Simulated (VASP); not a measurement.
# AlCu (rocksalt type) (Fm-3m) in VASP: further runs

Runs on AlCu (rocksalt type). Level: PBE. Tasks: relaxation of cell and atoms.

Program: VASP 6.6.1. These are calculated values, not measurements. Logs are shortened: lines on timing, memory, paths and dates and some standing lists are left out, and cuts for length are marked.

## Step 1: The cell of the first run

It takes space group Fm-3m (No. 225, cubic). Conventional cell: a = 5.051 Å, b = 5.051 Å, c = 5.051 Å, α = 90.00°, β = 90.00°, γ = 90.00°. Within 3.3 Å of Cu (site symmetry m-3m) lie 6 Al at 2.53 Å. Within 3.3 Å of Al (site symmetry m-3m) lie 6 Cu at 2.53 Å.

## Step 2: Relaxation of cell and atoms, PBE, target pressure -0.12 GPa, at which the enthalpy is minimised

Contents of INCAR:

```
  ALGO = Normal
  EDIFF = 1E-6
  EDIFFG = -0.005
  ENCUT = 600
  GGA = PE
  IBRION = 2
  ISIF = 3
  ISMEAR = -1
  LASPH = T
  LCHARG = F
  LREAL = F
  LWAVE = F
  NELM = 80
  NSW = 32
  PREC = Accurate
  PSTRESS = -1.2
  SIGMA = 0.05
```

Contents of KPOINTS:

```
k-points
0
Gamma
  13 13 13
```

Contents of POSCAR:

```
AlCu
1.0
    0.0000000000      2.5254749652      2.5254749652
    2.5254749652      0.0000000000      2.5254749652
    2.5254749652      2.5254749652      0.0000000000
Cu Al
1 1
Direct
    0.0000000000      0.0000000000      0.0000000000
    0.5000000000      0.5000000000      0.5000000000
```

Potentials or basis: VASP PAW PBE potentials, release 64 (Cu, Al).

Run with:

```sh
> cat potpaw_PBE.64/Cu/POTCAR potpaw_PBE.64/Al/POTCAR > POTCAR
> mpirun -np 1 vasp_std > vasp.out
```

OUTCAR:

```text
EDIFF = 1E-6
   EDIFFG = -0.005
   ENCUT = 600
   GGA = PE
   IBRION = 2
   ISIF = 3
   ISMEAR = -1
   LASPH = T
   LREAL = F
   NELM = 80
   NSW = 32
   PREC = Accurate
   PSTRESS = -1.2

 ion  position               nearest neighbor table
   1  0.000  0.000  0.000-   2 2.53   2 2.53   2 2.53   2 2.53   2 2.53   2 2.53
   2  0.500  0.500  0.500-   1 2.53   1 2.53   1 2.53   1 2.53   1 2.53   1 2.53

  LATTYP: Found a face centered cubic cell.
 ALAT       =     5.0509499304

  Lattice vectors:

 A1 = (   0.0000000000,   2.5254749652,   2.5254749652)
 A2 = (   2.5254749652,   0.0000000000,   2.5254749652)
 A3 = (   2.5254749652,   2.5254749652,   0.0000000000)

Analysis of symmetry for initial positions (statically):
=====================================================================
 Subroutine PRICEL returns:
 Original cell was already a primitive cell.

 Routine SETGRP: Setting up the symmetry group for a
 face centered cubic supercell.

 Subroutine GETGRP returns: Found 48 space group operations
 (whereof 48 operations were pure point group operations)
 out of a pool of 48 trial point group operations.

The static configuration has the point symmetry O_h .

Analysis of symmetry for dynamics (positions and initial velocities):
=====================================================================
 Subroutine PRICEL returns:
 Original cell was already a primitive cell.

 Routine SETGRP: Setting up the symmetry group for a
 face centered cubic supercell.

 Subroutine GETGRP returns: Found 48 space group operations
 (whereof 48 operations were pure point group operations)
 out of a pool of 48 trial point group operations.

The dynamic configuration has the point symmetry O_h .

 Subroutine INISYM returns: Found 48 space group operations
 (whereof 48 operations are pure point group operations),
 and found     1 'primitive' translations

----------------------------------------------------------------------------------------

                                     Primitive cell

  volume of cell :      32.2151

  direct lattice vectors                    reciprocal lattice vectors
[... 146 lines left out ...]
  external PRESSURE =       2.0167812 kB  Pullay stress =      -1.2000000 kB

 VOLUME and BASIS-vectors are now :
 -----------------------------------------------------------------------------
  energy-cutoff  :      600.00
  volume of cell :       32.22
      direct lattice vectors                 reciprocal lattice vectors
     0.000000000  2.525474965  2.525474965    -0.197982560  0.197982560  0.197982560
     2.525474965  0.000000000  2.525474965     0.197982560 -0.197982560  0.197982560
     2.525474965  2.525474965  0.000000000     0.197982560  0.197982560 -0.197982560

 POSITION                                       TOTAL-FORCE (eV/Angst)
 -----------------------------------------------------------------------------------
      0.00000      0.00000      0.00000         0.000000     -0.000000      0.000000
      2.52547      2.52547      2.52547         0.000000      0.000000     -0.000000
 -----------------------------------------------------------------------------------
    total drift:                               -0.000000      0.000000      0.000000

  FREE ENERGIE OF THE ION-ELECTRON SYSTEM (eV)
  ---------------------------------------------------
  free  energy   TOTEN  =        -7.0407729937 eV

  energy  without entropy=       -7.0359099989  energy(sigma->0) =       -7.03834150

  enthalpy is  TOTEN    =        -7.0649014681 eV   P V=       -0.0241284744

--------------------------------------- Ionic step        2  -------------------------------------------

 number of electron      14.0000007 magnetization

 Free energy of the ion-electron system (eV)
  ---------------------------------------------------
  ext. energy  EPLUGINS =         0.00000000
  ---------------------------------------------------
  free energy    TOTEN  =        -7.04074079 eV

  energy without entropy =       -7.03586598  energy(sigma->0) =       -7.03830339

 E-fermi :   6.4476     XC(G=0): -10.5989

 val. band max:        6.3748584458   @ k =  -0.2308   0.2308   0.0000
 cond. band min:       6.4489854276   @ k =  -0.3077   0.4615   0.1538
 fundamental gap:      0.0741269818
 Fermi energy:         6.4475860023

 k-point     1 :       0.0000    0.0000    0.0000
  band No.  band energies     occupation
      1      -3.1221      2.00000
      2       2.9414      2.00000
      3       2.9414      2.00000
      4       2.9495      2.00000
      5       2.9495      2.00000
      6       2.9495      2.00000
      7      11.9007      0.00000
      8      11.9007      0.00000
      9      11.9007      0.00000
     10      15.6066      0.00000
     11      15.6066      0.00000
[... 309 lines left out ...]
 k-point    24 :       0.4615    0.1538    0.0000
  band No.  band energies     occupation
      1       0.0513      2.00000
      2       2.1088      2.00000
      3       2.6717      2.00000
      4       2.7721      2.00000
      5       3.3108      2.00000
      6       3.3432      2.00000
      7       4.4480      2.00000
      8       9.6430      0.00000
      9       9.8394      0.00000
     10      11.8883      0.00000
     11      15.6383      0.00000

 [... further k-points ...]
[... 5 lines left out ...]
  --------------------------------------------------------------------------------------
  -------------------------------------------------------------------------------------
  Total       -0.0293146     -0.0293146     -0.0293146      0.0000000      0.0000000      0.0000000
  in kB       -1.4536546     -1.4536546     -1.4536546      0.0000000      0.0000000      0.0000000
  external PRESSURE =      -0.2536546 kB  Pullay stress =      -1.2000000 kB

 VOLUME and BASIS-vectors are now :
 -----------------------------------------------------------------------------
  energy-cutoff  :      600.00
  volume of cell :       32.31
      direct lattice vectors                 reciprocal lattice vectors
    -0.000000000  2.527945276  2.527945276    -0.197789092  0.197789092  0.197789092
     2.527945276  0.000000000  2.527945276     0.197789092 -0.197789092  0.197789092
     2.527945276  2.527945276 -0.000000000     0.197789092  0.197789092 -0.197789092

 POSITION                                       TOTAL-FORCE (eV/Angst)
 -----------------------------------------------------------------------------------
      2.52795      2.52795     -0.00000         0.000000      0.000000     -0.000000
      2.52795      2.52795      2.52795        -0.000000     -0.000000      0.000000
 -----------------------------------------------------------------------------------
    total drift:                                0.000000      0.000000      0.000000

  FREE ENERGIE OF THE ION-ELECTRON SYSTEM (eV)
  ---------------------------------------------------
  free  energy   TOTEN  =        -7.0407407944 eV

  energy  without entropy=       -7.0358659796  energy(sigma->0) =       -7.03830339

  enthalpy is  TOTEN    =        -7.0649401423 eV   P V=       -0.0241993480

 reached required accuracy - stopping structural energy minimisation
```

CONTCAR:

```text
AlCu
   1.00000000000000
    -0.0000000000000000    2.5279452763834991    2.5279452763834991
     2.5279452763834991    0.0000000000000000    2.5279452763834991
     2.5279452763834991    2.5279452763834991   -0.0000000000000000
  Cu              Al
     1     1
Direct
     0.0000000000000000    0.0000000000000000    1.0000000000000000
     0.5000000000000000    0.5000000000000000    0.5000000000000000

  0.00000000E+00  0.00000000E+00  0.00000000E+00
  0.00000000E+00  0.00000000E+00  0.00000000E+00
```

It took 27 s on 1 thread of Intel Xeon 6975P-C (Granite Rapids), shared host; peak memory 0.2 GiB.

What came out:

```
Free energy                                            : -7.0407 eV
Relaxed volume                                         : 16.15 Å³/atom
Relaxed cell                                           : a = 3.575 Å, b = 3.575 Å, c = 3.575 Å, α = 60.00°, β = 60.00°, γ = 60.00°
Space group after relaxing (to 0.05 Å)                 : Fm-3m (No. 225)
Energy change on relaxing (the enthalpy is what falls) : +0.0 meV/atom
Ionic steps                                            : 2
Pressure after relaxing                                : -0.1 GPa
Band gap on the k mesh                                 : zero (band 7 reaches 11.90 eV, above the bottom of band 8 at 4.96 eV)
```

Final structure:
```
CELL_PARAMETERS angstrom
0.00000 2.52795 2.52795
2.52795 0.00000 2.52795
2.52795 2.52795 0.00000
ATOMIC_POSITIONS crystal
Cu 0.00000 0.00000 0.00000
Al 0.50000 0.50000 0.50000
```

Caveat: the cell is relaxed towards a set pressure, so the enthalpy falls and the energy may rise.

## Step 3: Relaxation of cell and atoms, PBE

This run uses another cell than the first one, of 15.98 Å³/atom, 0.992 times its volume.

Contents of INCAR:

```
SYSTEM = AlCu
  PREC = Accurate
  ENCUT = 600
  EDIFF = 1E-6
  ISMEAR = -1
  SIGMA = 0.05
  LREAL = .FALSE.
  LASPH = .TRUE.
  NELM = 100
  ALGO = Normal
  ISIF = 3
  LWAVE = .FALSE.
  LCHARG = .FALSE.
  GGA = PE
  IBRION = 2
  NSW = 60
  EDIFFG = -0.005
```

Contents of KPOINTS:

```
regular mesh
0
G
  14 14 14
  0 0 0
```

Contents of POSCAR:

```
AlCu
1.0
    0.0000000000      2.5189918944      2.5189918944
    2.5189918944      0.0000000000      2.5189918944
    2.5189918944      2.5189918944      0.0000000000
Cu Al
1 1
Direct
    0.0000000000      0.0000000000      0.0000000000
    0.5000000000      0.5000000000      0.5000000000
```

Potentials or basis: VASP PAW PBE potentials, release 64 (Cu, Al).

Run with:

```sh
> cat potpaw_PBE.64/Cu/POTCAR potpaw_PBE.64/Al/POTCAR > POTCAR
> mpirun -np 1 vasp_std > vasp.out
```

OUTCAR:

```text
SYSTEM = AlCu
   PREC = Accurate
   ENCUT = 600
   EDIFF = 1E-6
   ISMEAR = -1
   LREAL = .FALSE.
   LASPH = .TRUE.
   NELM = 100
   ISIF = 3
   GGA = PE
   IBRION = 2
   NSW = 60
   EDIFFG = -0.005

 ion  position               nearest neighbor table
   1  0.000  0.000  0.000-   2 2.52   2 2.52   2 2.52   2 2.52   2 2.52   2 2.52
   2  0.500  0.500  0.500-   1 2.52   1 2.52   1 2.52   1 2.52   1 2.52   1 2.52

  LATTYP: Found a face centered cubic cell.
 ALAT       =     5.0379837888

  Lattice vectors:

 A1 = (   0.0000000000,   2.5189918944,   2.5189918944)
[... 561 lines left out ...]
      8       9.8543      0.00000
      9      11.6248      0.00000
     10      11.9810      0.00000
     11      14.3874      0.00000

 [... further k-points ...]
[... 5 lines left out ...]
  --------------------------------------------------------------------------------------
  -------------------------------------------------------------------------------------
  Total       -0.0007575     -0.0007575     -0.0007575      0.0000000     -0.0000000     -0.0000000
  in kB       -0.0375125     -0.0375125     -0.0375125      0.0000000     -0.0000000     -0.0000000
  external PRESSURE =      -0.0375125 kB  Pullay stress =       0.0000000 kB

 VOLUME and BASIS-vectors are now :
 -----------------------------------------------------------------------------
  energy-cutoff  :      600.00
  volume of cell :       32.35
      direct lattice vectors                 reciprocal lattice vectors
     0.000000000  2.529067991  2.529067991    -0.197701288  0.197701288  0.197701288
     2.529067991 -0.000000000  2.529067991     0.197701288 -0.197701288  0.197701288
     2.529067991  2.529067991  0.000000000     0.197701288  0.197701288 -0.197701288

 POSITION                                       TOTAL-FORCE (eV/Angst)
 -----------------------------------------------------------------------------------
      0.00000      0.00000      0.00000         0.000000     -0.000000      0.000000
      2.52907      2.52907      2.52907         0.000000      0.000000     -0.000000
 -----------------------------------------------------------------------------------
    total drift:                               -0.000000     -0.000000      0.000000

  FREE ENERGIE OF THE ION-ELECTRON SYSTEM (eV)
  ---------------------------------------------------
  free  energy   TOTEN  =        -7.0351591732 eV

  energy  without entropy=       -7.0279444218  energy(sigma->0) =       -7.03155180

 reached required accuracy - stopping structural energy minimisation
```

It took 25 s on 1 thread of Intel Xeon 6975P-C (Granite Rapids), shared host; peak memory 0.19 GiB.

What came out:

```
Free energy                            : -7.0352 eV
Relaxed volume                         : 16.18 Å³/atom
Relaxed cell                           : a = 3.577 Å, b = 3.577 Å, c = 3.577 Å, α = 60.00°, β = 60.00°, γ = 60.00°
Space group after relaxing (to 0.05 Å) : Fm-3m (No. 225)
Energy gained by relaxing              : 0.4 meV/atom
Ionic steps                            : 2
Pressure after relaxing                : 0.0 GPa
Band gap on the k mesh                 : zero (band 7 reaches 11.88 eV, above the bottom of band 8 at 4.92 eV)
```

The path:
| step | energy change (eV) | largest force (eV/Å) | pressure (GPa) | volume (Å³) |
| --- | --- | --- | --- | --- |
| 1 | 0.0000 | 0.0000 | 0.83 | 31.97 |
| 2 | -0.0008 | 0.0000 | 0.00 | 32.35 |

Final structure:
```
CELL_PARAMETERS angstrom
0.00000 2.52907 2.52907
2.52907 0.00000 2.52907
2.52907 2.52907 0.00000
ATOMIC_POSITIONS crystal
Cu 0.00000 0.00000 0.00000
Al 0.50000 0.50000 0.50000
```

Levels at points of the mesh, in eV from the Fermi level:
```tsv
k point	band 3	band 4	band 5	band 6	band 7	band 8	band 9	band 10	band 11
(0.00, 0.00, 0.00)	-3.50	-3.49	-3.49	-3.49	5.45	5.45	5.45	9.16	9.16
(0.50, 0.00, 0.00)	-3.78	-3.78	-3.14	-3.14	-2.55	5.62	5.62	6.20	6.20
(0.50, 0.50, 0.00)	-3.49	-3.33	-3.04	-3.04	-1.86	1.06	1.06	3.44	5.16
```
